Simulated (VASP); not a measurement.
# B (Pnnm) in VASP: further runs

B is run at these levels: PBEsol; tasks: single point.

Program: VASP 6.6.1. These are calculated values, not measurements. Logs are shortened: lines on timing, memory, paths and dates and some standing lists are left out, and cuts for length are marked.

## (1) The cell of the first run

It takes space group Pnnm (No. 58, orthorhombic). The conventional cell has a = 5.032 Å, b = 5.600 Å, c = 6.939 Å, α = 90.00°, β = 90.00°, γ = 90.00°. B (site symmetry 1) has 7 B at 1.76 to 2.07 Å within 2.3 Å. Within 2.2 Å of B (site symmetry m) lie 6 B at 1.67 to 1.80 Å. B (site symmetry m) has 6 B at 1.65 to 1.78 Å within 2.2 Å. B (site symmetry 1) has 7 B at 1.74 to 1.90 Å within 2.3 Å. Within 2.2 Å of B (site symmetry m) lie 6 B at 1.67 to 2.07 Å.

## (2) Single point, PBEsol

File INCAR:

```
SYSTEM = B
ALGO = Normal ; EDIFF = 1E-6
ENCUT = 500 ; GGA = PS
GGA_COMPAT = .FALSE. ; ISIF = 2
ISMEAR = 0 ; LASPH = .TRUE.
LCHARG = .TRUE. ; LELF = .TRUE.
LREAL = .FALSE. ; LVHAR = .TRUE.
LWAVE = .FALSE. ; NBANDS = 62
NELM = 120 ; PREC = Accurate
SIGMA = 0.1
```

File KPOINTS:

```
k-points
0
G
  4 4 4
  0 0 0
```

File POSCAR:

```
B
1.0
    5.0316443900      0.0000000000      0.0000000000
    0.0000000000      5.5996521400      0.0000000000
    0.0000000000      0.0000000000      6.9388463900
B
28
Direct
    0.6531271600      0.9070999000      0.2918777100
    0.3468728400      0.0929001000      0.2918777100
    0.1531271600      0.5929001000      0.2081222900
    0.8468728400      0.4070999000      0.2081222900
    0.3468728400      0.0929001000      0.7081222900
    0.6531271600      0.9070999000      0.7081222900
    0.8468728400      0.4070999000      0.7918777100
    0.1531271600      0.5929001000      0.7918777100
    0.1479907600      0.7709632500      0.0000000000
    0.8520092400      0.2290367500      0.0000000000
    0.6479907600      0.7290367500      0.5000000000
    0.3520092400      0.2709632500      0.5000000000
    0.8358032500      0.9922856100      0.5000000000
    0.1641967500      0.0077143900      0.5000000000
    0.3358032500      0.5077143900      0.0000000000
    0.6641967500      0.4922856100      0.0000000000
    0.3393255500      0.7807524000      0.3746740300
    0.6606744500      0.2192476000      0.3746740300
    0.8393255500      0.7192476000      0.1253259700
    0.1606744500      0.2807524000      0.1253259700
    0.6606744500      0.2192476000      0.6253259700
    0.3393255500      0.7807524000      0.6253259700
    0.1606744500      0.2807524000      0.8746740300
    0.8393255500      0.7192476000      0.8746740300
    0.1699323800      0.5195258900      0.5000000000
    0.8300676200      0.4804741100      0.5000000000
    0.6699323800      0.9804741100      0.0000000000
    0.3300676200      0.0195258900      0.0000000000
```

Potentials or basis: VASP PAW PBE potentials, release 64 (B).

Command:

```bash
$ cat potpaw_PBE.64/B/POTCAR > POTCAR
$ mpirun -np 1 vasp_std > vasp.out
```

OUTCAR:

```text
SYSTEM = B
   EDIFF = 1E-6
   ENCUT = 500
   GGA = PS
   ISIF = 2
   ISMEAR = 0
   LASPH = .TRUE.
   LREAL = .FALSE.
   NELM = 120
   PREC = Accurate

 ion  position               nearest neighbor table
   1  0.653  0.907  0.292-  11 1.76  13 1.78  19 1.82  17 1.82  18 1.84   2 1.86  27 2.07
   2  0.347  0.093  0.292-  12 1.76  14 1.78  20 1.82  18 1.82  17 1.84   1 1.86  28 2.07
   3  0.153  0.593  0.208-   9 1.76  15 1.78  17 1.82  19 1.82  20 1.84   4 1.86  25 2.07
   4  0.847  0.407  0.208-  10 1.76  16 1.78  18 1.82  20 1.82  19 1.84   3 1.86  26 2.07
   5  0.347  0.093  0.708-  12 1.76  14 1.78  23 1.82  21 1.82  22 1.84   6 1.86  28 2.07
   6  0.653  0.907  0.708-  11 1.76  13 1.78  24 1.82  22 1.82  21 1.84   5 1.86  27 2.07
   7  0.847  0.407  0.792-  10 1.76  16 1.78  21 1.82  23 1.82  24 1.84   8 1.86  26 2.07
   8  0.153  0.593  0.792-   9 1.76  15 1.78  22 1.82  24 1.82  23 1.84   7 1.86  25 2.07
   9  0.148  0.771  0.000-  28 1.67  15 1.75   3 1.76   8 1.76  24 1.80  19 1.80
  10  0.852  0.229  0.000-  27 1.67  16 1.75   4 1.76   7 1.76  23 1.80  20 1.80
  11  0.648  0.729  0.500-  26 1.67  13 1.75   1 1.76   6 1.76  22 1.80  17 1.80
  12  0.352  0.271  0.500-  25 1.67  14 1.75   2 1.76   5 1.76  21 1.80  18 1.80
  13  0.836  0.992  0.500-  14 1.65  11 1.75  18 1.77  21 1.77   1 1.78   6 1.78
  14  0.164  0.008  0.500-  13 1.65  12 1.75  17 1.77  22 1.77   2 1.78   5 1.78
  15  0.336  0.508  0.000-  16 1.65   9 1.75  20 1.77  23 1.77   3 1.78   8 1.78
  16  0.664  0.492  0.000-  15 1.65  10 1.75  19 1.77  24 1.77   4 1.78   7 1.78
  17  0.339  0.781  0.375-  22 1.74  14 1.77  11 1.80   3 1.82   1 1.82   2 1.84  25 1.90
  18  0.661  0.219  0.375-  21 1.74  13 1.77  12 1.80   4 1.82   2 1.82   1 1.84  26 1.90
  19  0.839  0.719  0.125-  24 1.74  16 1.77   9 1.80   1 1.82   3 1.82   4 1.84  27 1.90
  20  0.161  0.281  0.125-  23 1.74  15 1.77  10 1.80   2 1.82   4 1.82   3 1.84  28 1.90
  21  0.661  0.219  0.625-  18 1.74  13 1.77  12 1.80   7 1.82   5 1.82   6 1.84  26 1.90
  22  0.339  0.781  0.625-  17 1.74  14 1.77  11 1.80   8 1.82   6 1.82   5 1.84  25 1.90
  23  0.161  0.281  0.875-  20 1.74  15 1.77  10 1.80   5 1.82   7 1.82   8 1.84  28 1.90
  24  0.839  0.719  0.875-  19 1.74  16 1.77   9 1.80   6 1.82   8 1.82   7 1.84  27 1.90
  25  0.170  0.520  0.500-  12 1.67  26 1.72  22 1.90  17 1.90   3 2.07   8 2.07
  26  0.830  0.480  0.500-  11 1.67  25 1.72  21 1.90  18 1.90   4 2.07   7 2.07
  27  0.670  0.980  0.000-  10 1.67  28 1.72  24 1.90  19 1.90   1 2.07   6 2.07
  28  0.330  0.020  0.000-   9 1.67  27 1.72  23 1.90  20 1.90   2 2.07   5 2.07

  LATTYP: Found a simple orthorhombic cell.
 ALAT       =     5.0316443900
 B/A-ratio  =     1.1128871013
 C/A-ratio  =     1.3790414926

  Lattice vectors:

 A1 = (   5.0316443900,   0.0000000000,   0.0000000000)
 A2 = (   0.0000000000,   5.5996521400,   0.0000000000)
 A3 = (   0.0000000000,   0.0000000000,   6.9388463900)

Analysis of symmetry for initial positions (statically):
=====================================================================
 Subroutine PRICEL returns:
 Original cell was already a primitive cell.

 Routine SETGRP: Setting up the symmetry group for a
 simple orthorhombic supercell.

 Subroutine GETGRP returns: Found  8 space group operations
 (whereof  4 operations were pure point group operations)
 out of a pool of  8 trial point group operations.

The static configuration has the point symmetry C_2h.
 The point group associated with its full space group is D_2h.

Analysis of symmetry for dynamics (positions and initial velocities):
=====================================================================
 Subroutine PRICEL returns:
 Original cell was already a primitive cell.

 Routine SETGRP: Setting up the symmetry group for a
 simple orthorhombic supercell.

 Subroutine GETGRP returns: Found  8 space group operations
 (whereof  4 operations were pure point group operations)
 out of a pool of  8 trial point group operations.

The dynamic configuration has the point symmetry C_2h.
 The point group associated with its full space group is D_2h.

 Subroutine INISYM returns: Found  8 space group operations
 (whereof  4 operations are pure point group operations),
 and found     1 'primitive' translations

----------------------------------------------------------------------------------------

                                     Primitive cell

  volume of cell :     195.5052

  direct lattice vectors                    reciprocal lattice vectors
     5.031644390  0.000000000  0.000000000     0.198742185  0.000000000  0.000000000
     0.000000000  5.599652140  0.000000000     0.000000000  0.178582522  0.000000000
     0.000000000  0.000000000  6.938846390     0.000000000  0.000000000  0.144116175

  length of vectors
     5.031644390  5.599652140  6.938846390     0.198742185  0.178582522  0.144116175

  position of ions in fractional coordinates (direct lattice)
[... 70 lines left out ...]
   ISTART =      0    job   : 0-new  1-cont  2-samecut
   ICHARG =      2    charge: 1-file 2-atom 10-const
   ISPIN  =      1    spin polarized calculation?
   LNONCOLLINEAR =      F non collinear calculations
   LSORBIT =      F    spin-orbit coupling
   LASPH  =      T    aspherical Exc in radial PAW
   ENCUT  =  500.0 eV  36.75 Ry    6.06 a.u.   9.17 10.21 12.65*2*pi/ulx,y,z
   NELM   =    120;   NELMIN=  2; NELMDL= -5     # of ELM steps
   EDIFF  = 0.1E-05   stopping-criterion for ELM
   LREAL  =      F    real-space projection
   EDIFFG = 0.1E-04   stopping-criterion for IOM
   NSW    =      0    number of steps for IOM
   IBRION =     -1    ionic relax: 0-MD 1-quasi-New 2-CG
   NFREE  =      0    steps in history (QN), initial steepest desc. (CG)
   ISIF   =      2    stress and relaxation
   ISYM   =      2    0-nonsym 1-usesym 2-fastsym
   POTIM  = 0.5000    time-step for ionic-motion
   TEBEG  =    0.0;   TEEND  =   0.0 temperature during run
   PSTRESS=    0.0 pullay stress
   NELECT =      84.0000    total number of electrons
   NUPDOWN=      -1.0000    fix difference up-down
   EMIN   =  10.00;   EMAX   =-10.00  energy-range for DOS
   EFERMI =   0.00;   METHOD = LEGACY
   ISMEAR =     0;   SIGMA  =   0.10  broadening in eV -4-tet -1-fermi 0-gaus
   EFERMI_NEDOS =   21; number of points for ismear=-14 and -15
   IALGO  =     38    algorithm
   IMIX   =      4    mixing-type and parameters
     AMIX     =   0.40;   BMIX     =  1.00
     AMIX_MAG =   1.60;   BMIX_MAG =  1.00
  volume/ion in A,a.u.               =       6.98        47.12
  Fermi-wavevector in a.u.,A,eV,Ry     =   1.235327  2.334429 20.762928  1.526032
  Thomas-Fermi vector in A             =   2.369981
   LORBIT       =      0    0 simple, 1 ext, 2 COOP (PROOUT), +10 PAW based schemes
   GGA     = PS    functional components
   LHFCALC =     F    Hartree Fock is set to
   AEXX    =    0.0000 exact exchange contribution
   IVDW    =     0    specifies the selected vdW correction
   LEPSILON=     F    determine dielectric tensor
   LRPA    =     F    only Hartree local field effects (RPA)
 non-spin polarized calculation
 Gauss-broadening in eV      SIGMA  =   0.10
  energy-cutoff  :      500.00
  volume of cell :      195.51
 maximum number of plane-waves:      4992
 NGX is ok and might be reduce to    40

 number of electron      84.0000000 magnetization

 Free energy of the ion-electron system (eV)
  ---------------------------------------------------
  ext. energy  EPLUGINS =         0.00000000
  ---------------------------------------------------
  free energy    TOTEN  =      -196.46013937 eV

  energy without entropy =     -196.46013937  energy(sigma->0) =     -196.46013937

 E-fermi :   6.4357     XC(G=0): -11.9182

 val. band max:        5.9682073633   @ k =   0.0000   0.0000   0.0000
 cond. band min:       7.5621800661   @ k =   0.0000   0.5000   0.5000
 fundamental gap:      1.5939727028
 Fermi energy:         6.4357406075

 k-point     1 :       0.0000    0.0000    0.0000
  band No.  band energies     occupation
      1      -9.9375      2.00000
      2      -8.8183      2.00000
      3      -6.5241      2.00000
      4      -6.1543      2.00000
      5      -5.6910      2.00000
      6      -5.4887      2.00000
[... 46 lines left out ...]
     53      11.2402      0.00000
     54      12.2330      0.00000
[... 1309 lines left out ...]
     53      11.1759      0.00000
     54      11.1759      0.00000

 [... further k-points ...]

 [bands above 54 left out]

------------------------ aborting loop because EDIFF is reached ----------------------------------------

  FORCE on cell =-STRESS in cart. coord.  units (eV):
  Direction    XX          YY          ZZ          XY          YZ          ZX
  --------------------------------------------------------------------------------------
  -------------------------------------------------------------------------------------
  Total       -1.3719345     -1.6601681     -3.5332101      0.0000000      0.0000000      0.0000000
  in kB      -11.2430900    -13.6051831    -28.9548808      0.0000000      0.0000000      0.0000000
  external PRESSURE =     -17.9343846 kB  Pullay stress =       0.0000000 kB

 VOLUME and BASIS-vectors are now :
 -----------------------------------------------------------------------------
  energy-cutoff  :      500.00
  volume of cell :      195.51
      direct lattice vectors                 reciprocal lattice vectors
     5.031644390  0.000000000  0.000000000     0.198742185  0.000000000  0.000000000
     0.000000000  5.599652140  0.000000000     0.000000000  0.178582522  0.000000000
     0.000000000  0.000000000  6.938846390     0.000000000  0.000000000  0.144116175

 POSITION                                       TOTAL-FORCE (eV/Angst)
 -----------------------------------------------------------------------------------
      3.28630      5.07944      2.02529        -0.004304      0.049372     -0.136223
      1.74534      0.52021      2.02529         0.004304     -0.049372     -0.136223
      0.77048      3.32003      1.44413        -0.004304     -0.049372      0.136223
      4.26116      2.27962      1.44413         0.004304      0.049372      0.136223
      1.74534      0.52021      4.91355         0.004304     -0.049372      0.136223
      3.28630      5.07944      4.91355        -0.004304      0.049372      0.136223
[... 20 lines left out ...]
      3.37086      5.49031      0.00000         0.026381     -0.246999     -0.000000
      1.66078      0.10934      0.00000        -0.026381      0.246999     -0.000000
 -----------------------------------------------------------------------------------
    total drift:                                0.000000     -0.000000     -0.000000

  FREE ENERGIE OF THE ION-ELECTRON SYSTEM (eV)
  ---------------------------------------------------
  free  energy   TOTEN  =      -196.4601393707 eV

  energy  without entropy=     -196.4601393707  energy(sigma->0) =     -196.46013937
```

Run time: 6.1 min. Hardware: 1 thread of Oxide Virtual Turin-like, shared host; peak memory 0.35 GiB.

What came out:

```
Free energy            : -196.4601 eV
Pressure               : -1.8 GPa
Largest force          : 0.248 eV/Å
Band gap on the k mesh : 1.59 eV (least direct gap 1.79 eV)
```

Forces on the atoms (eV/Å):
```
B   -0.004  0.049 -0.136
B    0.004 -0.049 -0.136
B   -0.004 -0.049  0.136
B    0.004  0.049  0.136
B    0.004 -0.049  0.136
B   -0.004  0.049  0.136
B    0.004  0.049 -0.136
B   -0.004 -0.049 -0.136
B   -0.047 -0.023  0.000
B    0.047  0.023  0.000
B   -0.047  0.023  0.000
B    0.047 -0.023  0.000
B   -0.058 -0.026  0.000
B    0.058  0.026  0.000
B   -0.058  0.026  0.000
B    0.058 -0.026  0.000
B   -0.009 -0.032 -0.069
B    0.009  0.032 -0.069
B   -0.009  0.032  0.069
B    0.009 -0.032  0.069
B    0.009  0.032  0.069
B   -0.009 -0.032  0.069
B    0.009 -0.032 -0.069
B   -0.009  0.032 -0.069
B    0.026  0.247  0.000
B   -0.026 -0.247  0.000
B    0.026 -0.247  0.000
B   -0.026  0.247  0.000
```

Stress tensor (GPa, compression positive):
```
-1.12  0.00  0.00
 0.00 -1.36  0.00
 0.00  0.00 -2.90
```

Levels at points of the mesh, in eV from the valence-band top:
```
           k point  band 40  band 41  band 42  band 43  band 44  band 45
(0.00, 0.00, 0.00)    -0.50    -0.35     0.00     2.37     2.86     3.21
(0.50, 0.00, 0.00)    -1.17    -0.78    -0.78     2.23     2.23     3.11
(0.00, 0.50, 0.00)    -1.42    -1.16    -1.16     2.02     2.02     2.74
(0.50, 0.50, 0.00)    -2.08    -1.49    -1.49     2.14     2.14     2.70
(0.00, 0.00, 0.50)    -0.70    -0.18    -0.18     1.98     1.98     3.81
(0.50, 0.00, 0.50)    -0.83    -0.17    -0.17     1.86     1.86     2.53
(0.00, 0.50, 0.50)    -0.99    -0.20    -0.20     1.59     1.59     2.94
(0.50, 0.50, 0.50)    -1.09    -0.49    -0.49     1.72     1.72     3.05
```

Caveat: the PAW data sets were made with another functional, which shifts forces and pressure a little.

## (3) Single point, PBEsol

This run uses another cell than the first one, of 6.89 Å³/atom.

File INCAR:

```
SYSTEM = B
PREC     = Accurate       ! precision mode
ENCUT    = 500            ! plane-wave cutoff, eV
EDIFF    = 1E-6           ! SCF threshold, eV
ISMEAR   = 0              ! smearing method
SIGMA    = 0.02           ! smearing width, eV
LREAL    = .FALSE.        ! projectors in reciprocal space
LASPH    = .TRUE.         ! aspherical terms in the spheres
NELM     = 120            ! most SCF steps
ALGO     = Normal         ! electronic algorithm
ISIF     = 2              ! what is computed and relaxed
LWAVE    = .FALSE.        ! write WAVECAR
LCHARG   = .FALSE.        ! write CHGCAR
GGA      = PS             ! functional
NBANDS   = 62             ! bands
GGA_COMPAT= .FALSE.
```

File KPOINTS:

```
regular mesh
0
G
  6 6 4
  0 0 0
```

File POSCAR:

```
B
1.0
    5.0227036469      0.0000000000      0.0000000000
    0.0000000000      5.5881773736      0.0000000000
    0.0000000000      0.0000000000      6.8783112918
B
28
Direct
    0.6527449023      0.9078249175      0.2900247139
    0.3472550977      0.0921750825      0.2900247139
    0.1527449023      0.5921750825      0.2099752861
    0.8472550977      0.4078249175      0.2099752861
    0.3472550977      0.0921750825      0.7099752861
    0.6527449023      0.9078249175      0.7099752861
    0.8472550977      0.4078249175      0.7900247139
    0.1527449023      0.5921750825      0.7900247139
    0.1481794242      0.7715468222      0.0000000000
    0.8518205758      0.2284531778      0.0000000000
    0.6481794242      0.7284531778      0.5000000000
    0.3518205758      0.2715468222      0.5000000000
    0.8355105597      0.9915536499      0.5000000000
    0.1644894403      0.0084463501      0.5000000000
    0.3355105597      0.5084463501      0.0000000000
    0.6644894403      0.4915536499      0.0000000000
    0.3398247434      0.7812660230      0.3740994332
    0.6601752566      0.2187339770      0.3740994332
    0.8398247434      0.7187339770      0.1259005668
    0.1601752566      0.2812660230      0.1259005668
    0.6601752566      0.2187339770      0.6259005668
    0.3398247434      0.7812660230      0.6259005668
    0.1601752566      0.2812660230      0.8740994332
    0.8398247434      0.7187339770      0.8740994332
    0.1705908195      0.5223346704      0.5000000000
    0.8294091805      0.4776653296      0.5000000000
    0.6705908195      0.9776653296      0.0000000000
    0.3294091805      0.0223346704      0.0000000000
```

Potentials or basis: VASP PAW PBE potentials, release 64 (B).

Command:

```bash
$ cat potpaw_PBE.64/B/POTCAR > POTCAR
$ mpirun -np 1 vasp_std > vasp.out
```

Run time: 14 min. Hardware: 1 thread of Oxide Virtual Turin-like, shared host; peak memory 0.45 GiB.

The run converged. Its results:

```
Free energy            : -196.4899 eV
Pressure               : 0.4 GPa
Largest force          : 0.025 eV/Å
Band gap on the k mesh : 1.49 eV (least direct gap 1.64 eV)
```

Forces on the atoms (eV/Å):
```
B    0.006 -0.002 -0.022
B   -0.006  0.002 -0.022
B    0.006  0.002  0.022
B   -0.006 -0.002  0.022
B   -0.006  0.002  0.022
B    0.006 -0.002  0.022
B   -0.006 -0.002 -0.022
B    0.006  0.002 -0.022
B    0.001  0.017  0.000
B   -0.001 -0.017  0.000
B    0.001 -0.017  0.000
B   -0.001  0.017  0.000
B    0.020  0.000  0.000
B   -0.020  0.000  0.000
B    0.020  0.000  0.000
B   -0.020  0.000  0.000
B   -0.006 -0.013 -0.020
B    0.006  0.013 -0.020
B   -0.006  0.013  0.020
B    0.006 -0.013  0.020
B    0.006  0.013  0.020
B   -0.006 -0.013  0.020
B    0.006 -0.013 -0.020
B   -0.006  0.013 -0.020
B    0.005  0.012  0.000
B   -0.005 -0.012  0.000
B    0.005 -0.012  0.000
B   -0.005  0.012  0.000
```

Levels at points of the mesh, in eV from the valence-band top:
```tsv
k point	band 38	band 39	band 40	band 41	band 42	band 43	band 44	band 45	band 46	band 47
(0.00, 0.00, 0.00)	-1.38	-1.00	-0.57	-0.33	0.00	2.36	2.84	3.20	3.88	3.89
(0.50, 0.00, 0.00)	-2.14	-1.21	-1.21	-0.79	-0.79	2.24	2.24	3.07	3.07	3.35
(0.00, 0.50, 0.00)	-1.92	-1.45	-1.45	-1.21	-1.21	2.08	2.08	2.68	2.68	4.06
(0.50, 0.50, 0.00)	-2.28	-2.17	-2.17	-1.51	-1.51	2.07	2.07	2.71	2.71	4.59
(0.00, 0.00, 0.50)	-1.72	-0.67	-0.67	-0.19	-0.19	1.91	1.91	3.85	3.85	3.96
(0.50, 0.00, 0.50)	-1.21	-0.83	-0.83	-0.11	-0.11	1.83	1.83	2.43	2.43	3.43
(0.00, 0.50, 0.50)	-1.73	-1.04	-1.04	-0.14	-0.14	1.56	1.56	2.92	2.92	3.27
(0.50, 0.50, 0.50)	-1.74	-1.07	-1.07	-0.48	-0.48	1.72	1.72	3.04	3.04	3.32
```

Caveat: the PAW data sets were made with another functional, which shifts forces and pressure a little. A k mesh can miss the band edges.
